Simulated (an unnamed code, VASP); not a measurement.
## One calculation of PbO2, two programs

File INCAR:

```
  PREC = Accurate
  ENCUT = 520
  EDIFF = 1E-7
  ISMEAR = -1
  SIGMA = 0.02
  LREAL = F
  LASPH = T
  NELM = 80
  ALGO = Normal
  ISIF = 2
  LWAVE = F
  LCHARG = T
  GGA = PE
  LELF = T
  LVHAR = T
  NBANDS = 35
```

The input KPOINTS:

```
Automatic mesh
0
Gamma
  8 8 8
```

Contents of POSCAR:

```
PbO2
1.0
   -2.1141963130      2.1141963130      5.3707170953
    2.1141963130     -2.1141963130      5.3707170953
    2.1141963130      2.1141963130     -5.3707170953
Pb O
2 4
Direct
    0.7500000000      0.2500000000      0.5000000000
    0.0000000000      0.0000000000      0.0000000000
    0.5479048298      0.0479048298      0.5000000000
    0.7979048298      0.7979048298      0.0000000000
    0.2020951702      0.2020951702      0.0000000000
    0.9520951702      0.4520951702      0.5000000000
```

Input for the unnamed code:

```yaml
crystal:
  lattice:
    - [-2.114196313, 2.114196313, 5.3707170953]
    - [2.114196313, -2.114196313, 5.3707170953]
    - [2.114196313, 2.114196313, -5.3707170953]
  atoms:
    - { symbol: Pb, position: [0.75, 0.25, 0.5] }
    - { symbol: Pb, position: [0.0, 0.0, 0.0] }
    - { symbol: O, position: [0.5479048298, 0.0479048298, 0.5] }
    - { symbol: O, position: [0.7979048298, 0.7979048298, 0.0] }
    - { symbol: O, position: [0.2020951702, 0.2020951702, 0.0] }
    - { symbol: O, position: [0.9520951702, 0.4520951702, 0.5] }
kpoints:
  mp_grid: { grid: [8, 8, 8] }
  band_path:
    path:
      - [[0.0, 0.0, 0.0], [2.344130889654e-18, -2.344130889654e-18, 0.5], [0.25, 0.25, 0.25], [-8.676233249125e-18, 0.5, 8.676233249125e-18], [0.0, 0.0, 0.0], [0.5, 0.5, -0.5], [0.2887405764143, 0.7112594235857, -0.2887405764143]]
      - [[-0.2887405764143, 0.2887405764143, 0.2887405764143], [0.0, 0.0, 0.0]]
      - [[2.344130889654e-18, -2.344130889654e-18, 0.5], [-0.07748115282868, 0.07748115282868, 0.5]]
      - [[0.5, 0.5, -0.07748115282868], [0.5, 0.5, -0.5]]
    npoints: 10
hamiltonian:
  xc: pbe
scf:
  occupations: { method: fermi_dirac, width: 0.02 }
  n_extra_bands: 5
output:
  forces: true
  stress: true
  eigenvalues: true
```

Alike in both runs: task single point; functional PBE; k mesh 8 × 8 × 8; occupations fermi-dirac, width 0.02 eV; no spin polarisation.

|  | VASP | unnamed code |
| --- | --- | --- |
| version | VASP 6.6.1 | unnamed code |
| potentials or method | VASP PAW PBE potentials, release 64 (Pb_d, O) | plane waves, PAW |
| plane-wave cutoff (eV) | 520 | 420 |
| valence electrons in the cell | 52 | 52 |

The unnamed code gave:

| Property | Result |
| --- | --- |
| pressure (GPa) | 5.4 |
| traceless stress, the component that is largest in VASP (GPa) | 0.46 |
| rms of the force components (eV/Å) | 0.053 |

**Question.** What did VASP give for the same quantities?

**Answer.** Pressure (GPa): 5.7; traceless stress, the component that is largest in VASP (GPa): 0.60; rms of the force components (eV/Å): 0.061.

Atom by atom the forces differ by 0.008 eV/Å (rms over components).

Spin-orbit coupling is off throughout.

How long it took:

- unnamed code: 5.7 s of wall time on 2 threads of an AMD EPYC 7R13 (Zen 3), started by `dft run input.yaml --threads 2 --pin off --max-ram 29491MiB --backend cpu --events-out ev --progress --plain --runs-dir out`.

Each time is that of a single run on a shared host, so it is rough. A time includes anything else that the run computed. The unnamed code was a development build.
